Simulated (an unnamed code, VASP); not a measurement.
**Rh: VASP beside the unnamed code**

```xyz
5
Lattice="3.7795 0.0000 0.0000 0.0000 2.6725 0.0000 0.0000 0.0000 21.3450" Properties=species:S:1:pos:R:3 pbc="T T T"
Rh    0.0000    0.0000    8.0000
Rh    1.8898    1.3363    9.3363
Rh    0.0000    0.0000   10.6725
Rh    1.8898    1.3363   12.0088
Rh    0.0000    0.0000   13.3450
```

Alike in both runs: task single point; functional PBEsol; k mesh 9 × 12 × 1; no spin polarisation.

|  | VASP | unnamed code |
| --- | --- | --- |
| version | VASP 6.6.1 | unnamed code |
| potentials or method | VASP PAW PBE potentials, release 64 (Rh_pv) | plane-wave PAW, scalar-relativistic |
| plane-wave cutoff (eV) | 400 | 420 |
| occupations | methfessel-paxton of order 1, width 0.1 eV | cold, width 0.1 eV |
| valence electrons in the cell | 75 | 85 |

|  | VASP | unnamed code | unnamed code less VASP |
| --- | --- | --- | --- |
| rms of the force components (eV/Å) | 0.574 | 0.567 | -0.0073 |

VASP's potentials were made for PBE, not for PBEsol. Atom by atom the forces differ by 0.007 eV/Å (rms over components). VASP's potentials hold 75 valence electrons a cell and the unnamed code's 85, so a difference there can come from the potentials and not from the codes.

Time and hardware:

- unnamed code: 9.9 s of wall time on 4 threads of an Intel Xeon at 2.7 GHz, started by `dft run input.yaml --threads 4 --pin off --max-ram 10240MiB --backend cpu --events-out ev --progress --plain --runs-dir out`.

Each time is that of a single run on a shared host, so it is rough. A run may also have computed things that aren't shown. The unnamed code was a development build.
